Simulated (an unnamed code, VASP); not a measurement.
One calculation of CrRu3, two programs

File INCAR:

```
PREC     = Accurate       # precision mode
ENCUT    = 500            # plane-wave cutoff, eV
EDIFF    = 1E-6           # SCF threshold, eV
ISMEAR   = -1             # smearing method
SIGMA    = 0.1            # smearing width, eV
LREAL    = F              # projectors in reciprocal space
LASPH    = T              # aspherical terms in the spheres
NELM     = 120            # most SCF steps
ALGO     = Normal         # electronic algorithm
ISIF     = 2              # what is computed and relaxed
LWAVE    = F              # write WAVECAR
LCHARG   = F              # write CHGCAR
GGA      = PE             # functional
NBANDS   = 35             # bands
GGA_COMPAT= F
```

File KPOINTS:

```
Automatic mesh
0
Gamma
  5 5 5
```

File POSCAR:

```
CrRu3
1.0
    3.8111740000      0.0000000000      0.0000000000
    0.0000000000      3.8111740000      0.0000000000
    0.0000000000      0.0000000000      3.8111740000
Ru Cr
3 1
Direct
    0.0000000000      0.5000000000      0.5000000000
    0.5000000000      0.0000000000      0.5000000000
    0.5000000000      0.5000000000      0.0000000000
    0.0000000000      0.0000000000      0.0000000000
```

Input for the unnamed code:

```yaml
crystal:
  lattice:
    - [3.811174, 0.0, 0.0]
    - [0.0, 3.811174, 0.0]
    - [0.0, 0.0, 3.811174]
  atoms:
    - { symbol: Ru, position: [0.0, 0.5, 0.5] }
    - { symbol: Ru, position: [0.5, 0.0, 0.5] }
    - { symbol: Ru, position: [0.5, 0.5, 0.0] }
    - { symbol: Cr, position: [0.0, 0.0, 0.0] }
  symmetry: { tolerance: 0.0003 }
kpoints:
  mp_grid: { grid: [5, 5, 5], shift: [0, 0, 0] }
magnetization:
  spin_polarized: false
scf:
  occupations: { method: fermi_dirac }
hamiltonian:
  pseudopotentials: { kind: paw }
  xc: pbe
basis:
  ecutwfc: 420
output:
  forces: true
  stress: true
  eigenvalues: true
```

Alike in both runs: task single point; functional PBE; k mesh 5 × 5 × 5; no spin polarisation.

|  | VASP | unnamed code |
| --- | --- | --- |
| version | VASP 6.6.1 | unnamed code |
| potentials or method | VASP PAW PBE potentials, release 64 (Ru_pv, Cr_pv), cutoff 500 eV | PAW plane waves |
| occupations | fermi-dirac, width 0.1 eV | fermi-dirac |
| valence electrons in the cell | 54 | 62 |

VASP gave:

* gap on the k mesh at the Fermi level (eV): none
* pressure (GPa): -8.9

**Question.** Which values does the unnamed code return?

**Answer.** gap on the k mesh at the Fermi level (eV): none; pressure (GPa): -8.7.

A gap of «none» marks a metal or a gap that the smearing closes. VASP's potentials hold 54 valence electrons a cell and the unnamed code's 62, so a difference there can come from the potentials and not from the codes.

Run times:

|  | unnamed code | VASP |
| --- | --- | --- |
| wall time | 1.3 s | not given |
| run on | 1 thread | 1 core |
| processor | Intel Xeon Platinum 8375C (Ice Lake) | Intel Xeon Platinum 8559C (Emerald Rapids) |
| launch command | `dft run input.yaml --threads 1 --pin off --max-ram 2560MiB --backend cpu --events-out ev --progress --plain --runs-dir out` | `mpirun -np 1 vasp_std > vasp.out` |

Each run was timed once on a host shared with other jobs, which can slow it. A time includes anything else that the run computed. The unnamed code was a development build.
